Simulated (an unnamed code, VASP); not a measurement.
# Ge in VASP and in the unnamed code

```xyz
2
Lattice="0.0000 2.8289 2.8855 2.8289 0.0000 2.8855 2.8289 2.8289 0.0000" Properties=species:S:1:pos:R:3 pbc="T T T"
Ge    4.2434    4.2434    4.3282
Ge    2.8289    2.8289    2.8855
```

Change from the starting cell: strain_z = 0.02.

Alike in both runs: functional PBEsol; k mesh 8 × 8 × 8; occupations fermi-dirac, width 0.05 eV; no spin polarisation.

|  | VASP | unnamed code |
| --- | --- | --- |
| version | VASP 6.6.1 | unnamed code |
| potentials or method | VASP PAW PBE potentials, release 64 (Ge_d), cutoff 500 eV | all-electron LAPW, scalar-relativistic |
| task | single point | band structure |

```csv
,VASP,unnamed code,unnamed code less VASP
gap on the k mesh at the Fermi level (eV),none,none,-
pressure (GPa),-0.8,-0.7,+0.14
"traceless stress, the component that is largest in VASP (GPa)",-0.93,-0.94,-0.002
```

VASP's potentials were made for PBE, not for PBEsol. A gap of «none» marks a metal or a gap that the smearing closes. The unnamed code ran all-electron here, and VASP with PAW potentials.

Run times:

- unnamed code: 20 s of wall time on 1 thread of an Arm Neoverse V1, started by `dft run input.yaml --threads 1 --pin off --max-ram 3072MiB --backend cpu --events-out ev --progress --plain --runs-dir out`.

Each time is that of a single run on a host shared with other jobs, which can slow it. A time includes anything else that the run computed. The unnamed code was a development build.
